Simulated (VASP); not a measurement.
Set up this calculation in VASP 6.6.1, as the native input.

```yaml
Task: single point
Functional: PBE
Dispersion: D3(BJ)
Potentials_or_basis: VASP PAW PBE potentials, release 64 (Si, Ge_d)
Cutoff: 410 eV
k_mesh: 9 × 9 × 1
Occupations: gaussian, width 0.1 eV
Spin: no spin polarisation
Dipole_correction: yes
Further_INCAR_settings: ALGO = Normal; EDIFF = 1e-06; NBANDS = 26; NELMDL = -8
```

The structure of SiGe lies in POSCAR:

```
SiGe
1.0
    3.9206516688      0.0000000000      0.0000000000
   -1.9603258344      3.3953839446      0.0000000000
    0.0000000000      0.0000000000     18.6760188852
Si Ge
2 2
Direct
    0.3333333333      0.6666666667      0.2724354411
    0.0000000000      1.0000000000      0.4913262801
    0.6666666667      0.3333333333      0.2409507094
    0.3333333333      0.6666666667      0.4598415484
```

These files were run (other wordings do the same):

INCAR

```
PREC     = Accurate       # precision mode
ENCUT    = 410            # plane-wave cutoff, eV
EDIFF    = 1E-6           # SCF threshold, eV
ISMEAR   = 0              # smearing method
SIGMA    = 0.1            # smearing width, eV
LREAL    = F              # projectors in reciprocal space
LASPH    = T              # aspherical terms in the spheres
NELM     = 120            # most SCF steps
ALGO     = Normal         # electronic algorithm
ISIF     = 2              # what is computed and relaxed
LWAVE    = F              # write WAVECAR
LCHARG   = T              # write CHGCAR
LDIPOL   = T            
IDIPOL   = 3            
DIPOL    = 0.5 0.5 0.366
GGA      = PE             # functional
IVDW     = 12             # dispersion correction
LELF     = T              # ELF
LVHAR    = T            
LVACPOTAV= T            
NBANDS   = 26             # bands
GGA_COMPAT= F            
NELMDL   = -8
```

KPOINTS

```
Automatic mesh
0
Gamma
  9 9 1
```

Potentials or basis: VASP PAW PBE potentials, release 64 (Si, Ge_d).

Run with:

```sh
$ cat potpaw_PBE.64/Si/POTCAR potpaw_PBE.64/Ge_d/POTCAR > POTCAR
$ mpirun -np 1 vasp_std > vasp.out
```

Results of the run:

The largest force is 0.442 eV/Å, the band gap on the k mesh is 0.02 eV and the dispersion energy per atom is -0.236 eV.

Caveat: semilocal functionals underestimate gaps, and a narrow one can read as zero.

Run time: 92 s on 1 thread of Intel Xeon 8481C, with other jobs on the host, peak memory 0.32 GiB.
